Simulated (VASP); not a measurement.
CdF2:

```
CELL_PARAMETERS angstrom
0.00000 2.68258 2.68258
2.68258 0.00000 2.68258
2.68258 2.68258 0.00000
ATOMIC_POSITIONS crystal
Cd 0.00000 0.00000 0.00000
F 0.25000 0.25000 0.25000
F 0.75000 0.75000 0.75000
```

Program: VASP 6.6.1. Alike in all runs: task single point; no spin polarisation; cell as given; k mesh 4 × 4 × 4; smearing gaussian 0.01 eV.

Question: Order these runs on this cell by their pressure, lowest first.
A. level r2SCAN; potentials or basis VASP PAW PBE potentials, release 64 (Cd, F); cutoff (eV) 660
B. level LDA; potentials or basis VASP PAW LDA potentials, release 64 (Cd, F); cutoff (eV) 600
C. level PBE; potentials or basis VASP PAW PBE potentials, release 64 (Cd, F); cutoff (eV) 600

Answer: B (-3.6 GPa), A (2.3 GPa), C (7.6 GPa).

Caveats: all runs use coarse meshes; the PAW data sets were made with another functional, which shifts forces and pressure a little (some runs).

Wall-clock times with 3 atoms in the input: LDA single point, 13 s; PBE single point, 16 s; r2SCAN single point, 59 s. They ran on one MPI rank of Intel Xeon 8259CL. Launch command: `mpirun -np 1 vasp_std > vasp.out`. This isn't a like-for-like benchmark. The hosts were shared, so the times are rough.
